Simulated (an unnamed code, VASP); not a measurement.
Two plane-wave programs on Zn2In2Cl5

INCAR

```
SYSTEM = Zn2In2Cl5
PREC     = Accurate       ! precision mode
ENCUT    = 600            ! plane-wave cutoff, eV
EDIFF    = 1E-6           ! SCF threshold, eV
ISMEAR   = 0              ! smearing method
SIGMA    = 0.1            ! smearing width, eV
LREAL    = .FALSE.        ! projectors in reciprocal space
LASPH    = .TRUE.         ! aspherical terms in the spheres
NELM     = 80             ! most SCF steps
ALGO     = Normal         ! electronic algorithm
ISIF     = 3              ! what is computed and relaxed
LWAVE    = .FALSE.        ! write WAVECAR
LCHARG   = .FALSE.        ! write CHGCAR
GGA      = PE             ! functional
IBRION   = 2              ! ionic algorithm
NSW      = 90             ! ionic steps
EDIFFG   = -0.04          ! ionic threshold
```

The input KPOINTS:

```
Automatic mesh
0
G
  4 4 2
  0 0 0
```

File POSCAR:

```
Zn2In2Cl5
1.0
    3.0851829400     -3.4532059700      0.0000000000
    3.0851829400      3.4532059700      0.0000000000
    0.0000000000      0.0000000000     10.1388775000
Zn In Cl
2 2 5
Direct
    0.1924636600      0.1924636600      0.0000000000
    0.8075363400      0.8075363400      0.0000000000
    0.0000000000      0.0000000000      0.7968780600
    0.0000000000      0.0000000000      0.2031219400
    0.2300930000      0.7699070000      0.0903477200
    0.7699070000      0.2300930000      0.0903477200
    0.7699070000      0.2300930000      0.9096522800
    0.2300930000      0.7699070000      0.9096522800
    0.5000000000      0.5000000000      0.0000000000
```

Input for the unnamed code:

```yaml
crystal:
  lattice:
    - [3.08518294, -3.45320597, 0.0]
    - [3.08518294, 3.45320597, 0.0]
    - [0.0, 0.0, 10.1388775]
  atoms:
    - { symbol: Zn, position: [0.19246366, 0.19246366, 0.0] }
    - { symbol: Zn, position: [0.80753634, 0.80753634, 0.0] }
    - { symbol: In, position: [0.0, 0.0, 0.79687806] }
    - { symbol: In, position: [0.0, 0.0, 0.20312194] }
    - { symbol: Cl, position: [0.230093, 0.769907, 0.09034772] }
    - { symbol: Cl, position: [0.769907, 0.230093, 0.09034772] }
    - { symbol: Cl, position: [0.769907, 0.230093, 0.90965228] }
    - { symbol: Cl, position: [0.230093, 0.769907, 0.90965228] }
    - { symbol: Cl, position: [0.5, 0.5, 0.0] }
basis:
  ecutwfc: 420
kpoints:
  mp_grid: { grid: [4, 4, 2] }
hamiltonian:
  xc: pbe
scf:
  occupations: { method: gaussian, width: 0.1 }
  lower_state_search: "off"
output:
  forces: true
  stress: true
  eigenvalues: true
relax:
  adjacent_minimum: "off"
  f_tol: 0.04
  max_steps: 70
  cell: { stress_tol: 0.4 }
```

Alike in both runs: task relaxation of cell and atoms; functional PBE; k mesh 4 × 4 × 2; occupations gaussian, width 0.1 eV; no spin polarisation.

|  | VASP | unnamed code |
| --- | --- | --- |
| version | VASP 6.6.1 | unnamed code |
| potentials or method | VASP PAW PBE potentials, release 64 (Zn, In_d, Cl), cutoff 600 eV | scalar-relativistic, plane waves, PAW |
| valence electrons in the cell | 85 | 85 |

|  | VASP | unnamed code | unnamed code less VASP |
| --- | --- | --- | --- |
| gap on the k mesh at the Fermi level, each at its own relaxed structure (eV) | none | none | - |
| relaxed volume (Å³/atom) | 53.63 | 49.12 | -4.510 |
| relaxed length of the cell vector where the two differ most in proportion (Å) | 13.261 | 12.233 | -1.0277 |

A gap of «none» marks a metal or a gap that the smearing closes. One of these differences is far larger than is usual between the two programs; its cause wasn't traced.

Noted on VASP's run: the volume moved by over 15 %.

Run times:

|  | unnamed code | VASP |
| --- | --- | --- |
| wall time | 11 min | not given |
| run on | 1 thread | 1 core |
| processor | Arm Neoverse N1 | Intel Xeon 6975P-C (Granite Rapids) |
| launch command | `dft run input.yaml --threads 1 --pin off --max-ram 2560MiB --backend cpu --events-out ev --progress --plain --runs-dir out` | `mpirun -np 1 vasp_std > vasp.out` |

Each time is that of a single run on a host shared with other jobs, which can slow it. The unnamed code's time covers its whole relaxation, of 18 steps. The unnamed code was a development build. These times show the scale of the cost.
